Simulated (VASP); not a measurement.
## Sn4P: single point with PBE

Sn4P:

```
Sn P
1.0
     5.17724    0.00000    0.00000
    -2.58862    4.48362    0.00000
     0.00000    0.00000    6.22967
Sn P
4 1
Cartesian
  0.0000 2.9891 3.1148
  2.5886 1.4945 3.1148
  0.0000 2.9891 0.0000
  2.5886 1.4945 0.0000
  0.0000 0.0000 0.0000
```

The cell was generated, and may not be a known phase.

```json
{
  "Program": "VASP 6.6.1",
  "Task": "single point",
  "Functional": "PBE",
  "Potentials or basis": "VASP PAW PBE potentials, release 64 (Sn_d, P)",
  "Cutoff": "500 eV",
  "k mesh": "4 × 4 × 3",
  "Occupations": "gaussian, width 0.2 eV",
  "Spin": "no spin polarisation",
  "Dipole correction": "no",
  "Further INCAR settings": "ALGO = Normal; EDIFF = 1e-06; NBANDS = 38"
}
```

```yaml
Pressure: -0.3 GPa
Band_gap_on_the_k_mesh: zero (an odd number of electrons rules out a gap without spin polarisation)
```

Stress tensor (GPa, compression positive):
```
-0.36  0.00  0.00
 0.00 -0.36  0.00
 0.00  0.00 -0.22
```

Levels at points of the mesh, in eV from the Fermi level:
```tsv
k point	band 29	band 30	band 31	band 32	band 33	band 34
(0.00, 0.00, 0.00)	-2.50	-1.50	-0.18	-0.18	0.00	0.34
(0.50, 0.00, 0.00)	-1.48	-0.40	-0.06	0.78	2.35	2.57
```

Wall time 47 s on 1 thread of AMD EPYC (Zen 3) (shared host), peak memory 0.23 GiB.

Caveat: spin-orbit coupling is left out, which moves the levels of the heavy elements.
